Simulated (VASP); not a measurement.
Write the native input for VASP 6.6.1 that does the following.

| Item | Value |
| --- | --- |
| Task | single point |
| Functional | LDA |
| Potentials or basis | VASP PAW LDA potentials, release 64 (P) |
| Cutoff | 520 eV |
| k mesh | 10 × 8 × 1 |
| Occupations | gaussian, width 0.02 eV |
| Spin | no spin polarisation |
| Dipole correction | yes |
| Further INCAR settings | ALGO = Normal; EDIFF = 1e-06; NBANDS = 18 |

The structure of P lies in POSCAR:

```
P
1.0
    3.2961957556      0.0000000000      0.0000000000
    0.0000000000      4.4391263596      0.0000000000
    0.0000000000      0.0000000000     30.3376758692
P
4
Direct
    0.0000000000      0.5825038165      0.4650088327
    0.5000000000      0.9174961835      0.4650088327
    0.5000000000      0.0825038165      0.5349911673
    0.0000000000      0.4174961835      0.5349911673
```

One way to write it, as run:

INCAR

```
SYSTEM = P
PREC = Accurate
ENCUT = 520
EDIFF = 1E-6
ISMEAR = 0
SIGMA = 0.02
LREAL = .False.
LASPH = .True.
NELM = 80
ALGO = Normal
ISIF = 2
LWAVE = .False.
LCHARG = .False.
LDIPOL = .True.
IDIPOL = 3
DIPOL = 0.5 0.5 0.500
NBANDS = 18
```

KPOINTS

```
Automatic mesh
0
Gamma
  10 8 1
  0 0 0
```

Potentials or basis: VASP PAW LDA potentials, release 64 (P).

The run is started by

```console
$ cat potpaw_LDA.64/P/POTCAR > POTCAR
$ mpirun -np 1 vasp_std > vasp.out
```

Results of the run:

```yaml
Largest_force: 0.240 eV/Å
Band_gap_on_the_k_mesh: 0.66 eV
```

Run time: 6.3 min on 1 thread of Intel(R) Xeon(R) Platinum 8488C (Sapphire Rapids) (shared host), peak memory 0.48 GiB.
